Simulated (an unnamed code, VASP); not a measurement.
## SnO2: VASP beside the unnamed code

The input POSCAR:

```
SnO2
1.0
    4.7602164794      0.0000000000     -0.0714032472
    0.0000000000      4.7602164794      0.0000000000
   -0.0480084765      0.0000000000      3.2005650981
Sn O
2 4
Direct
    0.0000000000      0.0000000000      0.0000000000
    0.5000000000      0.5000000000      0.5000000000
    0.3058934983      0.3058934983      0.0000000000
    0.1941065017      0.8058934983      0.5000000000
    0.6941065017      0.6941065017      0.0000000000
    0.8058934983      0.1941065017      0.5000000000
```

File INCAR.step1:

```
PREC = Accurate
ENCUT = 520
ISMEAR = 0
SIGMA = 0.05
LREAL = False
LASPH = True
NELM = 80
NBANDS = 35
GGA = PE
ALGO = Normal
EDIFF = 1E-4
LWAVE = True
LCHARG = False
```

The input INCAR.step2:

```
PREC = Accurate
ENCUT = 520
EDIFF = 1E-6
ISMEAR = 0
SIGMA = 0.05
LREAL = False
LASPH = True
NELM = 80
ALGO = Normal
ISIF = 2
LWAVE = False
LCHARG = False
METAGGA = R2SCAN
LMIXTAU = True
NBANDS = 35
ISTART = 1
```

The input KPOINTS:

```
Automatic mesh
0
Gamma
  6 6 8
```

Input for the unnamed code:

```yaml
crystal:
  lattice:
    - [4.7602164794, 0.0, -0.0714032472]
    - [0.0, 4.7602164794, 0.0]
    - [-0.0480084765, 0.0, 3.2005650981]
  atoms:
    - { symbol: Sn, position: [0.0, 0.0, 0.0] }
    - { symbol: Sn, position: [0.5, 0.5, 0.5] }
    - { symbol: O, position: [0.3058934983, 0.3058934983, 0.0] }
    - { symbol: O, position: [0.1941065017, 0.8058934983, 0.5] }
    - { symbol: O, position: [0.6941065017, 0.6941065017, 0.0] }
    - { symbol: O, position: [0.8058934983, 0.1941065017, 0.5] }
basis:
  ecutwfc: 500
kpoints:
  mp_grid: { grid: [6, 6, 8] }
hamiltonian:
  xc: r2scan
scf:
  occupations: { method: gaussian, width: 0.05 }
output:
  forces: true
  stress: true
  eigenvalues: true
```

Change from the starting cell: strain -0.0300 x Voigt [0, 0, 0, 0, 1, 0], atoms carried along.

Alike in both runs: task single point; functional r2SCAN; k mesh 6 × 6 × 8; occupations gaussian, width 0.05 eV; no spin polarisation.

|  | VASP | unnamed code |
| --- | --- | --- |
| version | VASP 6.6.1 | unnamed code |
| potentials or method | VASP PAW PBE potentials, release 64 (Sn_d, O) | scalar-relativistic, plane waves, PAW |
| plane-wave cutoff (eV) | 520 | 500 |
| valence electrons in the cell | 52 | 52 |

The unnamed code gave:

| Quantity | Value |
| --- | --- |
| gap on the k mesh at the Fermi level (eV) | 1.77 |
| least direct gap on the mesh (eV) | 1.77 |
| pressure (GPa) | 0.2 |
| traceless stress, the component that is largest in VASP (GPa) | 3.52 |
| rms of the force components (eV/Å) | 0.072 |

Question: What did VASP give for the same quantities?

Answer: gap on the k mesh at the Fermi level (eV): 1.79; least direct gap on the mesh (eV): 1.79; pressure (GPa): 1.3; traceless stress, the component that is largest in VASP (GPa): 3.63; rms of the force components (eV/Å): 0.081.

VASP's potentials were made for PBE, not for r2SCAN. Atom by atom the forces differ by 0.015 eV/Å (rms over components).

Time and hardware:

- unnamed code: 13 s of wall time on 1 thread of an Intel Xeon 6975P-C (Granite Rapids), started by `dft run input.yaml --threads 1 --pin off --max-ram 2560MiB --backend cpu --events-out ev --progress --plain --runs-dir out`.

Each time is that of a single run on a shared host, so it is rough. A time includes anything else that the run computed. The unnamed code was a development build.
